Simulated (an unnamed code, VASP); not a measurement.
**Be2Te in VASP and in the unnamed code**

File INCAR:

```
SYSTEM = Be2Te
PREC     = Accurate       ! precision mode
ENCUT    = 600            ! plane-wave cutoff, eV
EDIFF    = 1E-7           ! SCF threshold, eV
ISMEAR   = 0              ! smearing method
SIGMA    = 0.1            ! smearing width, eV
LREAL    = .FALSE.        ! projectors in reciprocal space
LASPH    = .TRUE.         ! aspherical terms in the spheres
NELM     = 120            ! most SCF steps
ALGO     = Normal         ! electronic algorithm
ISIF     = 3              ! what is computed and relaxed
LWAVE    = .FALSE.        ! write WAVECAR
LCHARG   = .FALSE.        ! write CHGCAR
GGA      = PE             ! functional
IBRION   = 2              ! ionic algorithm
NSW      = 90             ! ionic steps
EDIFFG   = -0.04          ! ionic threshold
GGA_COMPAT= .FALSE.      
NELMIN   = 4
```

The input KPOINTS:

```
Automatic mesh
0
G
  6 6 6
  0 0 0
```

File POSCAR:

```
Be2Te
1.0
    0.0000000000      2.8653048747      2.8653048747
    2.8653048747      0.0000000000      2.8653048747
    2.8653048747      2.8653048747      0.0000000000
Be Te
2 1
Direct
    0.2500000000      0.2500000000      0.2500000000
    0.7500000000      0.7500000000      0.7500000000
    0.0000000000      0.0000000000      0.0000000000
```

Input for the unnamed code:

```yaml
crystal:
  lattice:
    - [0.0, 2.8653048747, 2.8653048747]
    - [2.8653048747, 0.0, 2.8653048747]
    - [2.8653048747, 2.8653048747, 0.0]
  atoms:
    - { symbol: Be, position: [0.25, 0.25, 0.25] }
    - { symbol: Be, position: [0.75, 0.75, 0.75] }
    - { symbol: Te, position: [0.0, 0.0, 0.0] }
basis:
  ecutwfc: 420
kpoints:
  mp_grid: { grid: [6, 6, 6] }
hamiltonian:
  xc: pbe
scf:
  occupations: { method: gaussian, width: 0.1 }
  lower_state_search: "off"
output:
  forces: true
  stress: true
  eigenvalues: true
relax:
  adjacent_minimum: "off"
  f_tol: 0.04
  max_steps: 70
  cell: { stress_tol: 0.4 }
```

Alike in both runs: task relaxation of cell and atoms; functional PBE; k mesh 6 × 6 × 6; occupations gaussian, width 0.1 eV; no spin polarisation.

```csv
,VASP,unnamed code
version,VASP 6.6.1,unnamed code
potentials or method,"VASP PAW PBE potentials, release 64 (Be, Te), cutoff 600 eV","scalar-relativistic, plane waves, PAW"
valence electrons in the cell,10,20
```

VASP gave:

| Property | Result |
| --- | --- |
| gap on the k mesh at the Fermi level, each at its own relaxed structure (eV) | none |
| relaxed volume (Å³/atom) | 18.71 |
| relaxed length of the cell vector where the two differ most in proportion (Å) | 4.298 |

Problem. Estimate the unnamed code's values.

Solution. gap on the k mesh at the Fermi level, each at its own relaxed structure (eV): none; relaxed volume (Å³/atom): 18.53; relaxed length of the cell vector where the two differ most in proportion (Å): 4.284.

A gap of «none» marks a metal or a gap that the smearing closes. VASP's potentials hold 10 valence electrons a cell and the unnamed code's 20, so a difference there can come from the potentials and not from the codes.

Spin-orbit coupling is off throughout. Noted on VASP's run: the volume moved by over 15 %.

Cost of the runs:

- unnamed code: 3 s of wall time on 1 thread of an Intel Xeon 6975P-C (Granite Rapids), started by `dft run input.yaml --threads 1 --pin off --max-ram 2560MiB --backend cpu --events-out ev --progress --plain --runs-dir out`.

Each time is that of a single run on a host shared with other jobs, which can slow it. The unnamed code's time covers its whole relaxation, of 4 steps. The unnamed code was a development build. These times show the scale of the cost.
